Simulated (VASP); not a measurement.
# KZnF3 (Pm-3m) in VASP: single point with r2SCAN

Aim: the single point of KZnF3 with r2SCAN.

Program: VASP 6.6.1. These are calculated values, not measurements. Logs are shortened: lines on timing, memory, paths and dates and some standing lists are left out, and cuts for length are marked.

## 1. The cell of the first run

The structure is cubic, space group Pm-3m (No. 221). The conventional cell has a = 4.050 Å, b = 4.050 Å, c = 4.050 Å, α = 90.00°, β = 90.00°, γ = 90.00°. Within 3.8 Å of K (site symmetry m-3m) lie 12 F at 2.86 Å and 8 Zn at 3.51 Å. Zn (site symmetry m-3m) has 6 F at 2.02 Å within 2.7 Å. F (site symmetry 4/mmm) has 2 Zn at 2.02 Å within 2.7 Å.

## 2. Single point, r2SCAN

The input, POSCAR:

```
KZnF3
1.0
    4.0500000000      0.0000000000      0.0000000000
    0.0000000000      4.0500000000      0.0000000000
    0.0000000000      0.0000000000      4.0500000000
K Zn F
1 1 3
Direct
    0.0000000000      0.0000000000      0.0000000000
    0.5000000000      0.5000000000      0.5000000000
    0.5000000000      0.5000000000      0.0000000000
    0.0000000000      0.5000000000      0.5000000000
    0.5000000000      0.0000000000      0.5000000000
```

The input, INCAR.step1:

```
SYSTEM = KZnF3
ALGO = Normal ; EDIFF = 1E-4
ENCUT = 520 ; GGA = PE
ISMEAR = 0 ; LASPH = .True.
LCHARG = .False. ; LREAL = .False.
LWAVE = .True. ; NBANDS = 29
NELM = 80 ; PREC = Accurate
SIGMA = 0.05
```

The input, INCAR.step2:

```
SYSTEM = KZnF3
ALGO = Normal ; EDIFF = 1E-6
ENCUT = 520 ; ISIF = 2
ISMEAR = 0 ; ISTART = 1
LASPH = .True. ; LCHARG = .True.
LELF = .True. ; LMIXTAU = .True.
LREAL = .False. ; LVHAR = .True.
LWAVE = .False. ; METAGGA = R2SCAN
NBANDS = 29 ; NELM = 80
PREC = Accurate ; SIGMA = 0.05
```

The input, KPOINTS:

```
k-points
0
Gamma
  6 6 6
  0 0 0
```

Potentials or basis: VASP PAW PBE potentials, release 64 (K_sv, Zn, F).

Started as:

```sh
$ cat potpaw_PBE.64/K_sv/POTCAR potpaw_PBE.64/Zn/POTCAR potpaw_PBE.64/F/POTCAR > POTCAR
$ cp INCAR.step1 INCAR
$ mpirun -np 1 vasp_std > vasp.out
$ cp INCAR.step2 INCAR
$ mpirun -np 1 vasp_std > vasp.out
```

OUTCAR:

```text
SYSTEM = KZnF3
   EDIFF = 1E-6
   ENCUT = 520
   ISIF = 2
   ISMEAR = 0
   ISTART = 1
   LASPH = .True.
   LREAL = .False.
   METAGGA = R2SCAN
   NELM = 80
   PREC = Accurate

 ion  position               nearest neighbor table
   1  0.000  0.000  0.000-
   2  0.500  0.500  0.500-   3 2.02   4 2.02   5 2.02   3 2.02   5 2.02   4 2.02
   3  0.500  0.500  0.000-   2 2.02   2 2.02
   4  0.000  0.500  0.500-   2 2.02   2 2.02
   5  0.500  0.000  0.500-   2 2.02   2 2.02

  LATTYP: Found a simple cubic cell.
 ALAT       =     4.0500000000

  Lattice vectors:

 A1 = (   4.0500000000,   0.0000000000,   0.0000000000)
 A2 = (   0.0000000000,   4.0500000000,   0.0000000000)
 A3 = (   0.0000000000,   0.0000000000,   4.0500000000)

Analysis of symmetry for initial positions (statically):
=====================================================================
 Subroutine PRICEL returns:
 Original cell was already a primitive cell.

 Routine SETGRP: Setting up the symmetry group for a
 simple cubic supercell.

 Subroutine GETGRP returns: Found 48 space group operations
 (whereof 48 operations were pure point group operations)
 out of a pool of 48 trial point group operations.

The static configuration has the point symmetry O_h .

Analysis of symmetry for dynamics (positions and initial velocities):
=====================================================================
 Subroutine PRICEL returns:
 Original cell was already a primitive cell.

 Routine SETGRP: Setting up the symmetry group for a
 simple cubic supercell.

 Subroutine GETGRP returns: Found 48 space group operations
 (whereof 48 operations were pure point group operations)
 out of a pool of 48 trial point group operations.

The dynamic configuration has the point symmetry O_h .

 Subroutine INISYM returns: Found 48 space group operations
 (whereof 48 operations are pure point group operations),
 and found     1 'primitive' translations

----------------------------------------------------------------------------------------

                                     Primitive cell

  volume of cell :      66.4301

  direct lattice vectors                    reciprocal lattice vectors
     4.050000000  0.000000000  0.000000000     0.246913580  0.000000000  0.000000000
     0.000000000  4.050000000  0.000000000     0.000000000  0.246913580  0.000000000
     0.000000000  0.000000000  4.050000000     0.000000000  0.000000000  0.246913580

  length of vectors
     4.050000000  4.050000000  4.050000000     0.246913580  0.246913580  0.246913580

  position of ions in fractional coordinates (direct lattice)
     0.000000000  0.000000000  0.000000000
     0.500000000  0.500000000  0.500000000
     0.500000000  0.500000000  0.000000000
     0.000000000  0.500000000  0.500000000
     0.500000000  0.000000000  0.500000000

  ion indices of the primitive-cell ions
   primitive index   ion index
                 1           1
                 2           2
                 3           3
                 4           4
                 5           5

----------------------------------------------------------------------------------------

 KPOINTS: k-points

Automatic generation of k-mesh.
 Grid dimensions read from file:
 generate k-points for:    6    6    6

 Generating k-lattice:

  Cartesian coordinates                     Fractional coordinates (reciprocal lattice)
     0.041152263  0.000000000  0.000000000     0.166666667  0.000000000  0.000000000
     0.000000000  0.041152263  0.000000000     0.000000000  0.166666667  0.000000000
     0.000000000  0.000000000  0.041152263     0.000000000  0.000000000  0.166666667

  Length of vectors
     0.041152263  0.041152263  0.041152263

  Shift w.r.t. Gamma in fractional coordinates (k-lattice)
     0.000000000  0.000000000  0.000000000

 Subroutine IBZKPT returns following result:
 ===========================================

 Found     20 irreducible k-points:

 Following reciprocal coordinates:
            Coordinates               Weight
  0.000000  0.000000  0.000000      1.000000
  0.166667  0.000000  0.000000      6.000000
  0.333333  0.000000  0.000000      6.000000
  0.500000  0.000000  0.000000      3.000000
  0.166667  0.166667  0.000000     12.000000
  0.333333  0.166667  0.000000     24.000000
[... 12 lines left out ...]
  0.500000  0.500000  0.333333      6.000000
  0.500000  0.500000  0.500000      1.000000
   k-points           NKPTS =     20   k-points in BZ     NKDIM =     20   number of bands    NBANDS=     29
   number of dos      NEDOS =    301   number of ions     NIONS =      5
   total plane-waves  NPLWV =  27000
   dimension x,y,z NGX =    30 NGY =   30 NGZ =   30
   dimension x,y,z NGXF=    60 NGYF=   60 NGZF=   60
   ions per type =               1   1   3
   NGX,Y,Z   is equivalent  to a cutoff of  12.31, 12.31, 12.31 a.u.
   NGXF,Y,Z  is equivalent  to a cutoff of  24.63, 24.63, 24.63 a.u.
 SYSTEM =  KZnF3
   PREC   = accura    normal or accurate (medium, high low for compatibility)
   ISTART =      1    job   : 0-new  1-cont  2-samecut
   ICHARG =      0    charge: 1-file 2-atom 10-const
   ISPIN  =      1    spin polarized calculation?
   LNONCOLLINEAR =      F non collinear calculations
   LSORBIT =      F    spin-orbit coupling
   LASPH  =      T    aspherical Exc in radial PAW
   ENCUT  =  520.0 eV  38.22 Ry    6.18 a.u.   7.53  7.53  7.53*2*pi/ulx,y,z
   NELM   =     80;   NELMIN=  2; NELMDL=  0     # of ELM steps
   EDIFF  = 0.1E-05   stopping-criterion for ELM
   LREAL  =      F    real-space projection
   EDIFFG = 0.1E-04   stopping-criterion for IOM
   NSW    =      0    number of steps for IOM
   IBRION =     -1    ionic relax: 0-MD 1-quasi-New 2-CG
   NFREE  =      0    steps in history (QN), initial steepest desc. (CG)
   ISIF   =      2    stress and relaxation
   ISYM   =      2    0-nonsym 1-usesym 2-fastsym
   POTIM  = 0.5000    time-step for ionic-motion
   TEBEG  =    0.0;   TEEND  =   0.0 temperature during run
   PSTRESS=    0.0 pullay stress
   NELECT =      42.0000    total number of electrons
   NUPDOWN=      -1.0000    fix difference up-down
   EMIN   =  10.00;   EMAX   =-10.00  energy-range for DOS
   EFERMI =   0.00;   METHOD = LEGACY
   ISMEAR =     0;   SIGMA  =   0.05  broadening in eV -4-tet -1-fermi 0-gaus
   EFERMI_NEDOS =   21; number of points for ismear=-14 and -15
   IALGO  =     38    algorithm
   IMIX   =      4    mixing-type and parameters
     AMIX     =   0.40;   BMIX     =  1.00
     AMIX_MAG =   1.60;   BMIX_MAG =  1.00
  volume/ion in A,a.u.               =      13.29        89.66
  Fermi-wavevector in a.u.,A,eV,Ry     =   1.405086  2.655228 26.861528  1.974267
  Thomas-Fermi vector in A             =   2.527583
   LORBIT       =      0    0 simple, 1 ext, 2 COOP (PROOUT), +10 PAW based schemes
   METAGGA = R2SCAN    functional components
   LHFCALC =     F    Hartree Fock is set to
   AEXX    =    0.0000 exact exchange contribution
   IVDW    =     0    specifies the selected vdW correction
   LEPSILON=     F    determine dielectric tensor
   LRPA    =     F    only Hartree local field effects (RPA)
 non-spin polarized calculation
 Gauss-broadening in eV      SIGMA  =   0.05
  energy-cutoff  :      520.00
  volume of cell :       66.43
 maximum number of plane-waves:      1811
   NGX = 15   NGY = 15   NGZ = 15

 number of electron      41.9999978 magnetization

 Free energy of the ion-electron system (eV)
  ---------------------------------------------------
  ext. energy  EPLUGINS =         0.00000000
  ---------------------------------------------------
  free energy    TOTEN  =       -38.35622724 eV

  energy without entropy =      -38.35622724  energy(sigma->0) =      -38.35622724

 E-fermi :  -1.0080     XC(G=0): -10.4730

 val. band max:       -1.2379262944   @ k =   0.5000   0.5000   0.5000
 cond. band min:       3.3407307593   @ k =   0.0000   0.0000   0.0000
 fundamental gap:      4.5786570537
 Fermi energy:        -1.0079836466

 k-point     1 :       0.0000    0.0000    0.0000
  band No.  band energies     occupation
      1     -29.4185      2.00000
      2     -24.0836      2.00000
      3     -23.4865      2.00000
      4     -23.4865      2.00000
      5     -12.1395      2.00000
      6     -12.1395      2.00000
[... 21 lines left out ...]
     28      10.5520      0.00000
     29      13.9618      0.00000

 k-point     2 :       0.1667    0.0000    0.0000
  band No.  band energies     occupation
      1     -29.4129      2.00000
      2     -24.0526      2.00000
      3     -23.5155      2.00000
      4     -23.4853      2.00000
      5     -12.1393      2.00000
      6     -12.1285      2.00000
[... 21 lines left out ...]
     28      10.6290      0.00000
     29      13.7103      0.00000

 k-point     3 :       0.3333    0.0000    0.0000
  band No.  band energies     occupation
      1     -29.4017      2.00000
      2     -23.9792      2.00000
      3     -23.5836      2.00000
      4     -23.4817      2.00000
      5     -12.1386      2.00000
      6     -12.1064      2.00000
[... 21 lines left out ...]
     28      10.7967      0.00000
     29      13.1841      0.00000

 k-point     4 :       0.5000    0.0000    0.0000
  band No.  band energies     occupation
      1     -29.3961      2.00000
      2     -23.9318      2.00000
      3     -23.6290      2.00000
      4     -23.4801      2.00000
      5     -12.1382      2.00000
      6     -12.0952      2.00000
[... 469 lines left out ...]
     28      12.1875      0.00000
     29      12.1932      0.00000

 k-point    19 :       0.5000    0.5000    0.3333
  band No.  band energies     occupation
      1     -29.3724      2.00000
      2     -23.6468      2.00000
      3     -23.6328      2.00000
      4     -23.6328      2.00000
      5     -12.2742      2.00000
      6     -12.2742      2.00000
[... 21 lines left out ...]
     28      12.1353      0.00000
     29      12.5709      0.00000

 k-point    20 :       0.5000    0.5000    0.5000
  band No.  band energies     occupation
      1     -29.3698      2.00000
      2     -23.6285      2.00000
      3     -23.6285      2.00000
      4     -23.6285      2.00000
      5     -12.2965      2.00000
      6     -12.2965      2.00000
[... 21 lines left out ...]
     28      12.0823      0.00000
     29      13.1024      0.00000

------------------------ aborting loop because EDIFF is reached ----------------------------------------

  FORCE on cell =-STRESS in cart. coord.  units (eV):
  Direction    XX          YY          ZZ          XY          YZ          ZX
  --------------------------------------------------------------------------------------
  -------------------------------------------------------------------------------------
  Total        0.0138445      0.0138445      0.0138445     -0.0000000      0.0000000      0.0000000
  in kB        0.3339057      0.3339057      0.3339057     -0.0000000      0.0000000      0.0000000
  external PRESSURE =       0.3339057 kB  Pullay stress =       0.0000000 kB

 VOLUME and BASIS-vectors are now :
 -----------------------------------------------------------------------------
  energy-cutoff  :      520.00
  volume of cell :       66.43
      direct lattice vectors                 reciprocal lattice vectors
     4.050000000  0.000000000  0.000000000     0.246913580  0.000000000  0.000000000
     0.000000000  4.050000000  0.000000000     0.000000000  0.246913580  0.000000000
     0.000000000  0.000000000  4.050000000     0.000000000  0.000000000  0.246913580

 POSITION                                       TOTAL-FORCE (eV/Angst)
 -----------------------------------------------------------------------------------
      0.00000      0.00000      0.00000         0.000000      0.000000      0.000000
      2.02500      2.02500      2.02500         0.000000      0.000000      0.000000
      2.02500      2.02500      0.00000         0.000000      0.000000      0.000000
      0.00000      2.02500      2.02500         0.000000      0.000000      0.000000
      2.02500      0.00000      2.02500         0.000000      0.000000      0.000000
 -----------------------------------------------------------------------------------
    total drift:                                0.000000      0.000000     -0.000000

  FREE ENERGIE OF THE ION-ELECTRON SYSTEM (eV)
  ---------------------------------------------------
  free  energy   TOTEN  =       -38.3562272409 eV

  energy  without entropy=      -38.3562272409  energy(sigma->0) =      -38.35622724
```

Run time: 1.7 min. Hardware: 1 thread of Intel Xeon Platinum 8488C (Sapphire Rapids), shared host; peak memory 0.19 GiB.

Results:

```
Free energy            : -38.3562 eV
Pressure               : 0.0 GPa
Band gap on the k mesh : 4.58 eV (least direct gap 6.56 eV)
```

Levels at points of the mesh, in eV from the valence-band top:
```
           k point  band 18  band 19  band 20  band 21  band 22  band 23  band 24  band 25
(0.00, 0.00, 0.00)    -2.21    -1.98    -1.98    -1.98     4.58     9.29     9.29    10.27
(0.50, 0.00, 0.00)    -2.16    -1.79    -1.79    -1.51     7.35     9.02    10.27    11.88
(0.50, 0.50, 0.00)    -1.87    -1.87    -1.65     0.00     8.84    10.82    11.00    11.00
(0.50, 0.50, 0.50)    -1.63    -1.63     0.00     0.00     9.20     9.20     9.20    11.17
```

Caveat: the PAW data sets were made with another functional, which shifts forces and pressure a little. A k mesh can miss the band edges.
